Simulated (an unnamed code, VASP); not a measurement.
# Ru in VASP and in the unnamed code

```xyz
2
Lattice="2.7264 0.0000 0.0000 -1.3632 2.3611 0.0000 0.0000 0.0000 4.1378" Properties=species:S:1:pos:R:3 pbc="T T T"
Ru    0.0000    1.5741    1.0344
Ru    1.3632    0.7870    3.1033
```

Alike in both runs: task single point; functional PBEsol; k mesh 30 × 30 × 16; occupations gaussian, width 0.15 eV; no spin polarisation.

|  | VASP | unnamed code |
| --- | --- | --- |
| version | VASP 6.6.1 | unnamed code |
| potentials or method | VASP PAW PBE potentials, release 64 (Ru_pv) | scalar-relativistic, plane waves, PAW |
| plane-wave cutoff (eV) | 520 | 420 |
| valence electrons in the cell | 28 | 32 |

VASP gave:

| Item | Value |
| --- | --- |
| gap on the k mesh at the Fermi level (eV) | none |
| pressure (GPa) | 1.2 |
| traceless stress, the component that is largest in VASP (GPa) | 12.71 |

**Question.** What did the unnamed code give for the same quantities?

**Answer.** gap on the k mesh at the Fermi level (eV): none; pressure (GPa): 1.3; traceless stress, the component that is largest in VASP (GPa): 12.69.

VASP's potentials were made for PBE, not for PBEsol. A gap of «none» marks a metal or a gap that the smearing closes. VASP's potentials hold 28 valence electrons a cell and the unnamed code's 32, so a difference there can come from the potentials and not from the codes.

Run times:

|  | VASP | unnamed code |
| --- | --- | --- |
| wall time | not given | 20 s |
| run on | 1 core | 1 thread |
| processor | Intel Xeon 8259CL | Arm Neoverse V1 |
| launch command | `mpirun -np 1 vasp_std > vasp.out` | `dft run input.yaml --threads 1 --pin off --max-ram 2560MiB --backend cpu --events-out ev --progress --plain --runs-dir out` |

Each time is that of a single run on a host shared with other jobs, which can slow it. A time includes anything else that the run computed. The unnamed code was a development build. These times show the scale of the cost.
